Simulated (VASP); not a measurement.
# Hg4O4 in VASP: single point with PBE

Aim: the single point of Hg4O4 with PBE.

All numbers are computed with VASP 6.6.1; they aren't measurements. Logs are shortened: lines on timing, memory, paths and dates and some standing lists are left out, and cuts for length are marked.

### 1 The cell of the first run

The cell holds a molecule in a box, 8 atoms: a = 11.390 Å, b = 11.390 Å, c = 11.390 Å, α = 90.00°, β = 90.00°, γ = 90.00°.

### 2 Single point, PBE

Input file INCAR:

```
SYSTEM = HgO
PREC     = Accurate       ! precision mode
ENCUT    = 520            ! plane-wave cutoff, eV
EDIFF    = 1E-6           ! SCF threshold, eV
ISMEAR   = 0              ! smearing method
SIGMA    = 0.01           ! smearing width, eV
LREAL    = .FALSE.        ! projectors in reciprocal space
LASPH    = .TRUE.         ! aspherical terms in the spheres
NELM     = 120            ! most SCF steps
ALGO     = Normal         ! electronic algorithm
ISIF     = 2              ! what is computed and relaxed
LWAVE    = .FALSE.        ! write WAVECAR
LCHARG   = .FALSE.        ! write CHGCAR
GGA      = PE             ! functional
NBANDS   = 62             ! bands
GGA_COMPAT= .FALSE.      
NELMDL   = -8
```

Input file KPOINTS:

```
Automatic mesh
0
G
  1 1 1
  0 0 0
```

Input file POSCAR:

```
HgO
1.0
   11.3900000000      0.0000000000      0.0000000000
    0.0000000000     11.3900000000      0.0000000000
    0.0000000000      0.0000000000     11.3900000000
Hg O
4 4
Direct
    0.5974600500      0.5974600500      0.5974600500
    0.5974600500      0.4023143100      0.4023143100
    0.4023143100      0.5974600500      0.4023143100
    0.4023143100      0.4023143100      0.5974600500
    0.6046909600      0.6046909600      0.3950834100
    0.6046909600      0.3950834100      0.6046909600
    0.3950834100      0.6046909600      0.6046909600
    0.3950834100      0.3950834100      0.3950834100
```

Potentials or basis: VASP PAW PBE potentials, release 64 (Hg_sv_GW, O).

Run with:

```bash
cat potpaw_PBE.64/Hg_sv_GW/POTCAR potpaw_PBE.64/O/POTCAR > POTCAR
mpirun -np 1 vasp_gam > vasp.out
```

OUTCAR:

```text
SYSTEM = HgO
   PREC = Accurate
   ENCUT = 520
   EDIFF = 1E-6
   ISMEAR = 0
   LREAL = .FALSE.
   LASPH = .TRUE.
   NELM = 120
   ISIF = 2
   GGA = PE
   NELMDL = -8

 ion  position               nearest neighbor table
   1  0.597  0.597  0.597-   5 2.31   6 2.31   7 2.31   2 3.14   3 3.14   4 3.14
   2  0.597  0.402  0.402-   8 2.31   6 2.31   5 2.31   1 3.14   3 3.14   4 3.14
   3  0.402  0.597  0.402-   8 2.31   7 2.31   5 2.31   1 3.14   2 3.14   4 3.14
   4  0.402  0.402  0.597-   8 2.31   7 2.31   6 2.31   1 3.14   2 3.14   3 3.14
   5  0.605  0.605  0.395-   1 2.31   2 2.31   3 2.31
   6  0.605  0.395  0.605-   1 2.31   2 2.31   4 2.31
   7  0.395  0.605  0.605-   1 2.31   3 2.31   4 2.31
   8  0.395  0.395  0.395-   2 2.31   3 2.31   4 2.31

  LATTYP: Found a simple cubic cell.
 ALAT       =    11.3900000000

  Lattice vectors:

 A1 = (  11.3900000000,   0.0000000000,   0.0000000000)
 A2 = (   0.0000000000,  11.3900000000,   0.0000000000)
 A3 = (   0.0000000000,   0.0000000000,  11.3900000000)

Analysis of symmetry for initial positions (statically):
=====================================================================
 Subroutine PRICEL returns:
 Original cell was already a primitive cell.

 Routine SETGRP: Setting up the symmetry group for a
 simple cubic supercell.

 Subroutine GETGRP returns: Found 24 space group operations
 (whereof  6 operations were pure point group operations)
 out of a pool of 48 trial point group operations.

The static configuration has the point symmetry C_3v.
 The point group associated with its full space group is T_d .

Analysis of symmetry for dynamics (positions and initial velocities):
=====================================================================
 Subroutine PRICEL returns:
 Original cell was already a primitive cell.

 Routine SETGRP: Setting up the symmetry group for a
 simple cubic supercell.

 Subroutine GETGRP returns: Found 24 space group operations
 (whereof  6 operations were pure point group operations)
 out of a pool of 48 trial point group operations.

The dynamic configuration has the point symmetry C_3v.
 The point group associated with its full space group is T_d .
[... 86 lines left out ...]
   NELM   =    120;   NELMIN=  2; NELMDL= -8     # of ELM steps
   EDIFF  = 0.1E-05   stopping-criterion for ELM
   LREAL  =      F    real-space projection
   EDIFFG = 0.1E-04   stopping-criterion for IOM
   NSW    =      0    number of steps for IOM
   IBRION =     -1    ionic relax: 0-MD 1-quasi-New 2-CG
   NFREE  =      0    steps in history (QN), initial steepest desc. (CG)
   ISIF   =      2    stress and relaxation
   ISYM   =      2    0-nonsym 1-usesym 2-fastsym
   POTIM  = 0.5000    time-step for ionic-motion
   TEBEG  =    0.0;   TEEND  =   0.0 temperature during run
   PSTRESS=    0.0 pullay stress
   NELECT =     104.0000    total number of electrons
   NUPDOWN=      -1.0000    fix difference up-down
   EMIN   =  10.00;   EMAX   =-10.00  energy-range for DOS
   EFERMI =   0.00;   METHOD = LEGACY
   ISMEAR =     0;   SIGMA  =   0.01  broadening in eV -4-tet -1-fermi 0-gaus
   EFERMI_NEDOS =   21; number of points for ismear=-14 and -15
   IALGO  =     38    algorithm
   IMIX   =      4    mixing-type and parameters
     AMIX     =   0.40;   BMIX     =  1.00
     AMIX_MAG =   1.60;   BMIX_MAG =  1.00
  volume/ion in A,a.u.               =     184.71      1246.46
  Fermi-wavevector in a.u.,A,eV,Ry     =   0.675920  1.277304  6.216072  0.456868
  Thomas-Fermi vector in A             =   1.753080
   LORBIT       =      0    0 simple, 1 ext, 2 COOP (PROOUT), +10 PAW based schemes
   GGA     = PE    functional components
   LHFCALC =     F    Hartree Fock is set to
   AEXX    =    0.0000 exact exchange contribution
   IVDW    =     0    specifies the selected vdW correction
   LEPSILON=     F    determine dielectric tensor
   LRPA    =     F    only Hartree local field effects (RPA)
 non-spin polarized calculation
 Gauss-broadening in eV      SIGMA  =   0.01
  energy-cutoff  :      520.00
  volume of cell :     1477.65
 maximum number of plane-waves:     19804
 NGX is ok and might be reduce to    90
   NGX = 43   NGY = 43   NGZ = 43

 number of electron     104.0000052 magnetization

 Free energy of the ion-electron system (eV)
  ---------------------------------------------------
  ext. energy  EPLUGINS =         0.00000000
  ---------------------------------------------------
  free energy    TOTEN  =       -16.18998469 eV

  energy without entropy =      -16.18998469  energy(sigma->0) =      -16.18998469

 E-fermi :  -4.9149     XC(G=0):  -1.7721

 val. band max:       -5.1143087607   @ k =   0.0000   0.0000   0.0000
 cond. band min:      -4.4547596000   @ k =   0.0000   0.0000   0.0000
 fundamental gap:      0.6595491606
 Fermi energy:        -4.9149155583

 k-point     1 :       0.0000    0.0000    0.0000
  band No.  band energies     occupation
      1    -118.2181      2.00000
      2    -118.2175      2.00000
      3    -118.2175      2.00000
      4    -118.2175      2.00000
      5     -66.6907      2.00000
      6     -66.6725      2.00000
[... 54 lines left out ...]
     61       0.8083      0.00000
     62       0.8083      0.00000

------------------------ aborting loop because EDIFF is reached ----------------------------------------

  FORCE on cell =-STRESS in cart. coord.  units (eV):
  Direction    XX          YY          ZZ          XY          YZ          ZX
  --------------------------------------------------------------------------------------
  -------------------------------------------------------------------------------------
  Total       -0.9732029     -0.9732029     -0.9732029     -0.0000000      0.0000000     -0.0000000
  in kB       -1.0552195     -1.0552195     -1.0552195     -0.0000000      0.0000000     -0.0000000
  external PRESSURE =      -1.0552195 kB  Pullay stress =       0.0000000 kB

 VOLUME and BASIS-vectors are now :
 -----------------------------------------------------------------------------
  energy-cutoff  :      520.00
  volume of cell :     1477.65
      direct lattice vectors                 reciprocal lattice vectors
    11.390000000  0.000000000  0.000000000     0.087796313  0.000000000  0.000000000
     0.000000000 11.390000000  0.000000000     0.000000000  0.087796313  0.000000000
     0.000000000  0.000000000 11.390000000     0.000000000  0.000000000  0.087796313

 POSITION                                       TOTAL-FORCE (eV/Angst)
 -----------------------------------------------------------------------------------
      6.80507      6.80507      6.80507        -0.105909     -0.105909     -0.105909
      6.80507      4.58236      4.58236        -0.105909      0.105909      0.105909
      4.58236      6.80507      4.58236         0.105909     -0.105909      0.105909
      4.58236      4.58236      6.80507         0.105909      0.105909     -0.105909
      6.88743      6.88743      4.50000         0.038893      0.038893     -0.038893
      6.88743      4.50000      6.88743         0.038893     -0.038893      0.038893
      4.50000      6.88743      6.88743        -0.038893      0.038893      0.038893
      4.50000      4.50000      4.50000        -0.038893     -0.038893     -0.038893
 -----------------------------------------------------------------------------------
    total drift:                               -0.000263     -0.000263     -0.000263

  FREE ENERGIE OF THE ION-ELECTRON SYSTEM (eV)
  ---------------------------------------------------
  free  energy   TOTEN  =       -16.1899846868 eV

  energy  without entropy=      -16.1899846868  energy(sigma->0) =      -16.18998469
```

Wall time 5.7 min (1 thread of Intel Xeon Platinum 8488C (Sapphire Rapids), shared host); peak memory 1.1 GiB.

Results:

- Free energy: -16.1900 eV
- Largest force: 0.183 eV/Å
- Gap between the frontier levels: 0.66 eV

Forces on the atoms (eV/Å):
```
Hg  -0.106 -0.106 -0.106
Hg  -0.106  0.106  0.106
Hg   0.106 -0.106  0.106
Hg   0.106  0.106 -0.106
O    0.039  0.039 -0.039
O    0.039 -0.039  0.039
O   -0.039  0.039  0.039
O   -0.039 -0.039 -0.039
```

Caveat: spin-orbit coupling is left out, which moves the levels of the heavy elements.
